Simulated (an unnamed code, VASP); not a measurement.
## SnBi2O5: VASP beside the unnamed code

```xyz
8
Lattice="-1.9750 1.9750 8.2500 1.9750 -1.9750 8.2500 1.9750 1.9750 -8.2500" Properties=species:S:1:pos:R:3 pbc="T T T"
Sn    0.0000    0.0000    0.0000
Bi    0.0000    0.0000    5.4994
Bi    0.0000    0.0000   11.0005
O     1.9750    0.0000    4.1250
O     0.0000    1.9750    6.8755
O     1.9750    0.0000    6.8756
O     0.0000    1.9750    1.3745
O     1.9750    0.0000    1.3745
```

Alike in both runs: task relaxation of cell and atoms; functional PBE; k mesh 4 × 4 × 4; occupations gaussian, width 0.15 eV; no spin polarisation.

|  | VASP | unnamed code |
| --- | --- | --- |
| version | VASP 6.6.1 | unnamed code |
| potentials or method | VASP PAW PBE potentials, release 64 (Sn_d, Bi_d, O) | scalar-relativistic, plane waves, PAW |
| plane-wave cutoff (eV) | 600 | 420 |
| valence electrons in the cell | 74 | 74 |

|  | VASP | unnamed code | unnamed code less VASP |
| --- | --- | --- | --- |
| gap on the k mesh at the Fermi level, each at its own relaxed structure (eV) | 0.80 | 0.76 | -0.041 |
| relaxed volume (Å³/atom) | 15.25 | 15.35 | +0.106 |
| relaxed length of the cell vector where the two differ most in proportion (Å) | 8.939 | 8.951 | +0.0115 |

The k mesh is coarse, so the values compare programs but aren't converged. Spin-orbit coupling is off throughout.

How long it took:

|  | VASP | unnamed code |
| --- | --- | --- |
| wall time | not given | 27 s |
| run on | 1 core | 1 thread |
| processor | AMD EPYC 9R45 (Zen 5) | Intel Xeon 6975P-C (Granite Rapids) |
| launch command | `mpirun -np 1 vasp_std > vasp.out` | `dft run input.yaml --threads 1 --pin off --max-ram 2560MiB --backend cpu --events-out ev --progress --plain --runs-dir out` |

Each time is that of a single run on a host shared with other jobs, which can slow it. The unnamed code's time covers its whole relaxation, of 7 steps. The unnamed code was a development build.
